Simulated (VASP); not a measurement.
# TmSb2Cl2 (P4/mmm) in VASP: notebook

TmSb2Cl2 is run at these levels: PBE; tasks: relaxation of cell and atoms, single point.

All numbers are computed with VASP 6.6.1; they aren't measurements. Logs are shortened: lines on timing, memory, paths and dates and some standing lists are left out, and cuts for length are marked.

### 1 The cell of the first run

It takes space group P4/mmm (No. 123, tetragonal). Conventional cell: a = 4.854 Å, b = 4.854 Å, c = 6.584 Å, α = 90.00°, β = 90.00°, γ = 90.00°. Tm (site symmetry 4/mmm) has 8 Cl at 3.78 Å and 8 Sb at 4.09 Å and 4 Tm at 4.85 Å within 5.0 Å. Sb (site symmetry mmm) has 4 Cl at 2.97 Å and 4 Sb at 3.43 Å within 3.9 Å. Within 3.9 Å of Cl (site symmetry 4mm) lie 4 Sb at 2.97 Å and 2 Cl at 3.16 to 3.42 Å and 4 Tm at 3.78 Å.

The cell was generated, and may not be a known phase.

### 2 Relaxation of cell and atoms, PBE

Contents of INCAR:

```
PREC = Accurate ; ENCUT = 500
EDIFF = 1E-7 ; ISMEAR = 0
SIGMA = 0.1 ; LREAL = False
LASPH = True ; NELM = 200
ALGO = Normal ; ISIF = 3
LWAVE = False ; LCHARG = False
GGA = PE ; IBRION = 2
NSW = 90 ; EDIFFG = -0.04
GGA_COMPAT = False ; NELMIN = 4
LMAXMIX = 6
```

Contents of KPOINTS:

```
Automatic mesh
0
Gamma
  4 4 4
```

Contents of POSCAR:

```
TmSb2Cl2
1.0
    4.8536531200      0.0000000000      0.0000000000
    0.0000000000      4.8536531200      0.0000000000
    0.0000000000      0.0000000000      6.5838375500
Tm Sb Cl
1 2 2
Direct
    0.0000000000      0.0000000000      0.0000000000
    0.0000000000      0.5000000000      0.5000000000
    0.5000000000      0.0000000000      0.5000000000
    0.5000000000      0.5000000000      0.2399999900
    0.5000000000      0.5000000000      0.7600000100
```

Potentials or basis: VASP PAW PBE potentials, release 64 (Tm_3, Sb, Cl), 4f in core.

Command:

```
cat potpaw_PBE.64/Tm_3/POTCAR potpaw_PBE.64/Sb/POTCAR potpaw_PBE.64/Cl/POTCAR > POTCAR
mpirun -np 1 vasp_std > vasp.out
```

OUTCAR:

```text
PREC = Accurate
   ENCUT = 500
   EDIFF = 1E-7
   ISMEAR = 0
   LREAL = False
   LASPH = True
   NELM = 200
   ISIF = 3
   GGA = PE
   IBRION = 2
   NSW = 90
   EDIFFG = -0.04
   NELMIN = 4

 ion  position               nearest neighbor table
   1  0.000  0.000  0.000-
   2  0.000  0.500  0.500-   4 2.97   5 2.97   4 2.97   5 2.97   3 3.43   3 3.43   3 3.43   3 3.43

   3  0.500  0.000  0.500-   4 2.97   5 2.97   4 2.97   5 2.97   2 3.43   2 3.43   2 3.43   2 3.43

   4  0.500  0.500  0.240-   2 2.97   3 2.97   3 2.97   2 2.97
   5  0.500  0.500  0.760-   2 2.97   3 2.97   3 2.97   2 2.97

  LATTYP: Found a simple tetragonal cell.
 ALAT       =     4.8536531200
 C/A-ratio  =     1.3564705568

  Lattice vectors:

 A1 = (   4.8536531200,   0.0000000000,   0.0000000000)
 A2 = (   0.0000000000,   4.8536531200,   0.0000000000)
 A3 = (   0.0000000000,   0.0000000000,   6.5838375500)

Analysis of symmetry for initial positions (statically):
=====================================================================
 Subroutine PRICEL returns:
 Original cell was already a primitive cell.

 Routine SETGRP: Setting up the symmetry group for a
 simple tetragonal supercell.

 Subroutine GETGRP returns: Found 16 space group operations
 (whereof 16 operations were pure point group operations)
 out of a pool of 16 trial point group operations.

The static configuration has the point symmetry D_4h.

Analysis of symmetry for dynamics (positions and initial velocities):
=====================================================================
 Subroutine PRICEL returns:
 Original cell was already a primitive cell.

 Routine SETGRP: Setting up the symmetry group for a
 simple tetragonal supercell.

 Subroutine GETGRP returns: Found 16 space group operations
 (whereof 16 operations were pure point group operations)
 out of a pool of 16 trial point group operations.

The dynamic configuration has the point symmetry D_4h.

 Subroutine INISYM returns: Found 16 space group operations
 (whereof 16 operations are pure point group operations),
 and found     1 'primitive' translations

----------------------------------------------------------------------------------------

                                     Primitive cell

  volume of cell :     155.1017

  direct lattice vectors                    reciprocal lattice vectors
     4.853653120  0.000000000  0.000000000     0.206030381  0.000000000  0.000000000
     0.000000000  4.853653120  0.000000000     0.000000000  0.206030381  0.000000000
     0.000000000  0.000000000  6.583837550     0.000000000  0.000000000  0.151887101

  length of vectors
     4.853653120  4.853653120  6.583837550     0.206030381  0.206030381  0.151887101

  position of ions in fractional coordinates (direct lattice)
     0.000000000  0.000000000  0.000000000
     0.000000000  0.500000000  0.500000000
     0.500000000  0.000000000  0.500000000
     0.500000000  0.500000000  0.239999990
     0.500000000  0.500000000  0.760000010

  ion indices of the primitive-cell ions
   primitive index   ion index
                 1           1
                 2           2
                 3           3
                 4           4
                 5           5

----------------------------------------------------------------------------------------

 KPOINTS: Automatic mesh

Automatic generation of k-mesh.
 Grid dimensions read from file:
 generate k-points for:    4    4    4

 Generating k-lattice:

  Cartesian coordinates                     Fractional coordinates (reciprocal lattice)
     0.051507595  0.000000000  0.000000000     0.250000000  0.000000000  0.000000000
     0.000000000  0.051507595  0.000000000     0.000000000  0.250000000  0.000000000
     0.000000000  0.000000000  0.037971775     0.000000000  0.000000000  0.250000000

  Length of vectors
     0.051507595  0.051507595  0.037971775

  Shift w.r.t. Gamma in fractional coordinates (k-lattice)
     0.000000000  0.000000000  0.000000000

 Subroutine IBZKPT returns following result:
 ===========================================

 Found     18 irreducible k-points:

 Following reciprocal coordinates:
            Coordinates               Weight
  0.000000  0.000000  0.000000      1.000000
  0.250000  0.000000  0.000000      4.000000
  0.500000  0.000000  0.000000      2.000000
  0.250000  0.250000  0.000000      4.000000
  0.500000  0.250000  0.000000      4.000000
  0.500000  0.500000  0.000000      1.000000
[... 10 lines left out ...]
  0.500000  0.250000  0.500000      4.000000
  0.500000  0.500000  0.500000      1.000000
   k-points           NKPTS =     18   k-points in BZ     NKDIM =     18   number of bands    NBANDS=     20
   number of dos      NEDOS =    301   number of ions     NIONS =      5
   total plane-waves  NPLWV =  62208
   dimension x,y,z NGX =    36 NGY =   36 NGZ =   48
   dimension x,y,z NGXF=    72 NGYF=   72 NGZF=   96
   ions per type =               1   2   2
   NGX,Y,Z   is equivalent  to a cutoff of  12.33, 12.33, 12.12 a.u.
   NGXF,Y,Z  is equivalent  to a cutoff of  24.66, 24.66, 24.24 a.u.
 SYSTEM =  unknown system
   PREC   = accura    normal or accurate (medium, high low for compatibility)
   ISTART =      0    job   : 0-new  1-cont  2-samecut
   ICHARG =      2    charge: 1-file 2-atom 10-const
   ISPIN  =      1    spin polarized calculation?
   LNONCOLLINEAR =      F non collinear calculations
   LSORBIT =      F    spin-orbit coupling
   LASPH  =      T    aspherical Exc in radial PAW
   ENCUT  =  500.0 eV  36.75 Ry    6.06 a.u.   8.85  8.85 12.00*2*pi/ulx,y,z
   NELM   =    200;   NELMIN=  4; NELMDL= -5     # of ELM steps
   EDIFF  = 0.1E-06   stopping-criterion for ELM
   LREAL  =      F    real-space projection
   EDIFFG = -.4E-01   stopping-criterion for IOM
   NSW    =     90    number of steps for IOM
   IBRION =      2    ionic relax: 0-MD 1-quasi-New 2-CG
   NFREE  =      1    steps in history (QN), initial steepest desc. (CG)
   ISIF   =      3    stress and relaxation
   ISYM   =      2    0-nonsym 1-usesym 2-fastsym
   POTIM  = 0.5000    time-step for ionic-motion
   TEBEG  =    0.0;   TEEND  =   0.0 temperature during run
   PSTRESS=    0.0 pullay stress
   NELECT =      33.0000    total number of electrons
   NUPDOWN=      -1.0000    fix difference up-down
   EMIN   =  10.00;   EMAX   =-10.00  energy-range for DOS
   EFERMI =   0.00;   METHOD = LEGACY
   ISMEAR =     0;   SIGMA  =   0.10  broadening in eV -4-tet -1-fermi 0-gaus
   EFERMI_NEDOS =   21; number of points for ismear=-14 and -15
   IALGO  =     38    algorithm
   IMIX   =      4    mixing-type and parameters
     AMIX     =   0.40;   BMIX     =  1.00
     AMIX_MAG =   1.60;   BMIX_MAG =  1.00
  volume/ion in A,a.u.               =      31.02       209.34
  Fermi-wavevector in a.u.,A,eV,Ry     =   0.977329  1.846883 12.995894  0.955171
  Thomas-Fermi vector in A             =   2.108017
   LORBIT       =      0    0 simple, 1 ext, 2 COOP (PROOUT), +10 PAW based schemes
   GGA     = PE    functional components
   LHFCALC =     F    Hartree Fock is set to
   AEXX    =    0.0000 exact exchange contribution
   IVDW    =     0    specifies the selected vdW correction
   LEPSILON=     F    determine dielectric tensor
   LRPA    =     F    only Hartree local field effects (RPA)
 conjugate gradient relaxation of ions
 non-spin polarized calculation
 Gauss-broadening in eV      SIGMA  =   0.10
  energy-cutoff  :      500.00
  volume of cell :      155.10
 maximum number of plane-waves:      3984
 NGX is ok and might be reduce to    36
   NGX = 17   NGY = 17   NGZ = 25

--------------------------------------- Ionic step        1  -------------------------------------------

 number of electron      33.0000008 magnetization

 Free energy of the ion-electron system (eV)
  ---------------------------------------------------
  ext. energy  EPLUGINS =         0.00000000
  ---------------------------------------------------
  free energy    TOTEN  =       -15.39156355 eV

  energy without entropy =      -15.36668527  energy(sigma->0) =      -15.37912441

------------------------ aborting loop because EDIFF is reached ----------------------------------------

  FORCE on cell =-STRESS in cart. coord.  units (eV):
  Direction    XX          YY          ZZ          XY          YZ          ZX
  --------------------------------------------------------------------------------------
  -------------------------------------------------------------------------------------
  Total       -0.9693393     -0.9693393     -4.3871936      0.0000000      0.0000000      0.0000000
  in kB      -10.0131296    -10.0131296    -45.3190506      0.0000000      0.0000000      0.0000000
  external PRESSURE =     -21.7817699 kB  Pullay stress =       0.0000000 kB
[... 98 lines left out ...]
  FREE ENERGIE OF THE ION-ELECTRON SYSTEM (eV)
  ---------------------------------------------------
  free  energy   TOTEN  =       -15.6590389060 eV

  energy  without entropy=      -15.6464085165  energy(sigma->0) =      -15.65272371

 E-fermi :   5.6487     XC(G=0):  -9.4703

 val. band max:        5.6019636867   @ k =   0.5000   0.0000   0.2500
 cond. band min:       5.7060390100   @ k =   0.5000   0.0000   0.0000
 fundamental gap:      0.1040753232
 Fermi energy:         5.6486555674

 k-point     1 :       0.0000    0.0000    0.0000
  band No.  band energies     occupation
      1     -22.0420      2.00000
      2     -22.0420      2.00000
      3     -21.9713      2.00000
      4     -11.6164      2.00000
      5     -10.5272      2.00000
      6      -4.8785      2.00000
[... 12 lines left out ...]
     19       5.9225      0.00011
[... 375 lines left out ...]
      4     -11.0246      2.00000
      5     -10.9240      2.00000
      6      -4.3068      2.00000
[... 12 lines left out ...]
     19       7.0415      0.00000
     20       7.0702      0.00000

[... ionic steps 4 to 9 ...]

--------------------------------------- Ionic step       10  -------------------------------------------

 number of electron      33.0000006 magnetization

------------------------ aborting loop because EDIFF is reached ----------------------------------------

  FORCE on cell =-STRESS in cart. coord.  units (eV):
  Direction    XX          YY          ZZ          XY          YZ          ZX
  --------------------------------------------------------------------------------------
  -------------------------------------------------------------------------------------
  Total        0.2477898      0.2477898     -0.1629093      0.0000000     -0.0000000     -0.0000000
  in kB        2.7872289      2.7872289     -1.8324627      0.0000000     -0.0000000     -0.0000000
  external PRESSURE =       1.2473317 kB  Pullay stress =       0.0000000 kB
[... 63 lines left out ...]
  energy  without entropy=      -15.7098276815  energy(sigma->0) =      -15.72021479

--------------------------------------- Ionic step       12  -------------------------------------------

 number of electron      33.0000003 magnetization

 Free energy of the ion-electron system (eV)
  ---------------------------------------------------
  ext. energy  EPLUGINS =         0.00000000
  ---------------------------------------------------
  free energy    TOTEN  =       -15.73245464 eV

  energy without entropy =      -15.71160109  energy(sigma->0) =      -15.72202787

 E-fermi :   5.2412     XC(G=0):  -9.2976

 val. band max:        5.2312844206   @ k =   0.5000   0.5000   0.2500
 cond. band min:       5.2725431608   @ k =   0.2500   0.2500   0.2500
 fundamental gap:      0.0412587402
 Fermi energy:         5.2411588969

 k-point     1 :       0.0000    0.0000    0.0000
  band No.  band energies     occupation
      1     -22.4916      2.00000
      2     -22.4916      2.00000
      3     -22.4231      2.00000
      4     -11.7915      2.00000
      5     -10.5276      2.00000
      6      -4.9473      2.00000
[... 12 lines left out ...]
     19       5.7137      0.00000
[... 422 lines left out ...]
  FREE ENERGIE OF THE ION-ELECTRON SYSTEM (eV)
  ---------------------------------------------------
  free  energy   TOTEN  =       -15.7324546363 eV

  energy  without entropy=      -15.7116010950  energy(sigma->0) =      -15.72202787

 reached required accuracy - stopping structural energy minimisation
```

Run time: 5.7 min. Hardware: 1 thread of Intel Xeon Platinum 8488C (Sapphire Rapids), shared host; peak memory 0.29 GiB.

Results:

| Quantity | Value |
| --- | --- |
| Free energy | -15.7325 eV |
| Relaxed volume | 28.57 Å³/atom |
| Relaxed cell | a = 4.954 Å, b = 4.954 Å, c = 5.820 Å, α = 90.00°, β = 90.00°, γ = 90.00° |
| Space group after relaxing (to 0.1 Å) | P4/mmm (No. 123) |
| Energy gained by relaxing | 68.2 meV/atom |
| Ionic steps | 12 |
| Pressure after relaxing | 0.0 GPa |
| Largest force after relaxing | 0.005 eV/Å |
| Band gap on the k mesh | zero (an odd number of electrons rules out a gap without spin polarisation) |

Forces on the atoms (eV/Å):
```
Tm   0.000  0.000  0.000
Sb   0.000  0.000  0.000
Sb   0.000  0.000  0.000
Cl   0.000  0.000  0.005
Cl   0.000  0.000 -0.005
```

The path:
| step | energy change (eV) | largest force (eV/Å) | pressure (GPa) | volume (Å³) |
| --- | --- | --- | --- | --- |
| 1 | 0.0000 | 0.5292 | -2.18 | 155.10 |
| 2 | -0.1960 | 0.5237 | -0.74 | 145.77 |
| 3 | -0.2675 | 0.4169 | 1.06 | 138.54 |
| 4 | -0.2686 | 0.3874 | 1.40 | 137.44 |
| 5 | -0.3111 | 0.3554 | 0.72 | 139.02 |
| 6 | -0.3127 | 0.2282 | 0.80 | 138.79 |
| 7 | -0.3253 | 0.1629 | -0.10 | 142.01 |
| 8 | -0.3256 | 0.1532 | -0.25 | 142.58 |
| 9 | -0.3320 | 0.0828 | -0.16 | 142.55 |
| 10 | -0.3387 | 0.1405 | 0.12 | 142.44 |
| 11 | -0.3390 | 0.0862 | 0.06 | 142.47 |
| 12 | -0.3409 | 0.0047 | -0.03 | 142.84 |

Final structure:
```
CELL_PARAMETERS angstrom
4.95411 0.00000 0.00000
0.00000 4.95411 0.00000
0.00000 0.00000 5.81988
ATOMIC_POSITIONS crystal
Tm 0.00000 0.00000 0.00000
Sb 0.00000 0.50000 0.50000
Sb 0.50000 0.00000 0.50000
Cl 0.50000 0.50000 0.23715
Cl 0.50000 0.50000 0.76285
```

Caveat: spin-orbit coupling is left out, which moves the levels of the heavy elements; the 4f electrons are frozen in the core, so they carry no moment and show no levels; an odd number of electrons without spin polarisation forces a metal; a magnetic or distorted state may lie lower; the run has no spin polarisation. Spin polarisation is off, so any magnetic state and its effect on volume and gap are missing.

(Continued in part 2 of 2.)

The gap in the log of VASP goes by the Fermi energy; the results here count the filled bands.